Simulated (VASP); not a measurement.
SnBrCl3:

```
CELL_PARAMETERS angstrom
3.76221 2.17211 3.16099
-3.76221 2.17211 3.16099
0.00000 -4.34423 3.16099
ATOMIC_POSITIONS crystal
Sn 0.47708 0.47708 0.47708
Br 0.00130 0.00130 0.00130
Cl 0.02867 0.50547 0.50547
Cl 0.50547 0.50547 0.02867
Cl 0.50547 0.02867 0.50547
```

The cell was generated, and may not be a known phase.

```yaml
Program: VASP 6.6.1
Task: relaxation of cell and atoms
Functional: PBE
Potentials_or_basis: VASP PAW PBE potentials, release 64 (Sn_d, Br, Cl)
Cutoff: 500 eV
k_mesh: 2 × 2 × 2
Occupations: gaussian, width 0.15 eV
Spin: no spin polarisation
```

At the start: pressure 0.7 GPa; volume 31.00 Å³/atom.

Question: Where does the relaxation end?

Answer: Over 14 steps the energy falls by 32.3 meV/atom and the volume is 30.77 Å³/atom (-0.7 %); space group R3m (No. 160, to 0.1 Å) before and after.

The path:
| step | energy change (eV) | largest force (eV/Å) | pressure (GPa) | volume (Å³) |
| --- | --- | --- | --- | --- |
| 1 | 0.0000 | 0.5709 | 0.72 | 154.99 |
| 2 | -0.0373 | 0.2812 | -0.41 | 158.13 |
| 3 | -0.0390 | 0.3580 | -0.69 | 158.98 |
| 4 | -0.0646 | 0.3204 | -0.54 | 157.08 |
| 5 | -0.1122 | 0.2358 | -0.06 | 151.46 |
| 6 | -0.0678 | 0.3023 | 1.03 | 140.60 |
| 7 | -0.1187 | 0.2147 | 0.21 | 148.54 |
| 8 | -0.1290 | 0.1989 | 0.06 | 149.55 |
| 9 | -0.1472 | 0.1210 | -0.33 | 152.59 |
| 10 | -0.1538 | 0.1152 | 0.13 | 151.27 |
| 11 | -0.1539 | 0.1146 | 0.17 | 151.14 |
| 12 | -0.1567 | 0.1000 | 0.15 | 151.55 |
| 13 | -0.1606 | 0.1001 | 0.11 | 152.63 |
| 14 | -0.1615 | 0.0576 | -0.30 | 153.85 |

Final structure:
```
CELL_PARAMETERS angstrom
3.70435 2.13871 3.23652
-3.70435 2.13871 3.23652
0.00000 -4.27742 3.23652
ATOMIC_POSITIONS crystal
Sn 0.44939 0.44939 0.44939
Br 0.01934 0.01934 0.01934
Cl 0.00161 0.52383 0.52383
Cl 0.52383 0.52383 0.00161
Cl 0.52383 0.00161 0.52383
```

Caveat: the k points lie up to 0.59 Å⁻¹ apart in the final cell; the relaxation stopped at a loose force limit of 0.08 eV/Å, so its end isn't a converged minimum.

Cost: the PBE cell relaxation behind this (5 atoms in its input) took 4.1 min (wall time) on one MPI rank of Intel Xeon (Emerald Rapids). The command was `mpirun -np 1 vasp_std > vasp.out`. The host was shared with other jobs, which can slow a run.
